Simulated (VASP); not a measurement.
A run of VASP 6.6.1 is set up as follows.

File INCAR:

```
SYSTEM = Hf4F3
ALGO     = Normal         ! electronic algorithm
EDIFF    = 1E-6           ! SCF threshold, eV
ENCUT    = 600            ! plane-wave cutoff, eV
GGA      = PE             ! functional
GGA_COMPAT= .False.      
ISIF     = 2              ! what is computed and relaxed
ISMEAR   = 0              ! smearing method
LASPH    = .True.         ! aspherical terms in the spheres
LCHARG   = .True.         ! write CHGCAR
LELF     = .True.         ! ELF
LREAL    = .False.        ! projectors in reciprocal space
LVHAR    = .True.       
LWAVE    = .False.        ! write WAVECAR
NBANDS   = 40             ! bands
NELM     = 120            ! most SCF steps
PREC     = Accurate       ! precision mode
SIGMA    = 0.2            ! smearing width, eV
```

The input KPOINTS:

```
k-points
0
Gamma
  4 4 3
  0 0 0
```

The input POSCAR:

```
Hf4F3
1.0
    5.3075350883     -0.0000000033      0.0000000000
   -2.6537675413      4.5964602196      0.0000000000
    0.0000000000      0.0000000000      5.7311219319
Hf F
4 3
Direct
    0.3442860228      0.0000000000      0.4448910007
    0.0000000000      0.3442860228      0.4448910007
    0.6557139772      0.6557139772      0.4448910007
    0.0000000000      0.0000000000      0.0453851824
    0.7090490654      0.0000000000      0.7236509618
    0.0000000000      0.7090490654      0.7236509618
    0.2909509346      0.2909509346      0.7236509618
```

Potentials or basis: VASP PAW PBE potentials, release 64 (Hf_pv, F).

Command:

```sh
$ cat potpaw_PBE.64/Hf_pv/POTCAR potpaw_PBE.64/F/POTCAR > POTCAR
$ mpirun -np 1 vasp_std > vasp.out
```

(1) What does it give for the pressure?

(2) Predict the band gap on the k mesh.

Answers

(1) -1.0 GPa.

(2) zero (an odd number of electrons rules out a gap without spin polarisation).

Caveat: the k points lie up to 0.37 Å⁻¹ apart, too coarse for converged energies and pressures of a metal; spin-orbit coupling is left out, which moves the levels of the heavy elements; an odd number of electrons without spin polarisation forces a metal; a magnetic or distorted state may lie lower.

Time and hardware: the PBE single point behind this (7 atoms in its input) needed 70 s of wall time on one MPI rank of Intel Xeon (Emerald Rapids). The host was shared, so the time is rough.
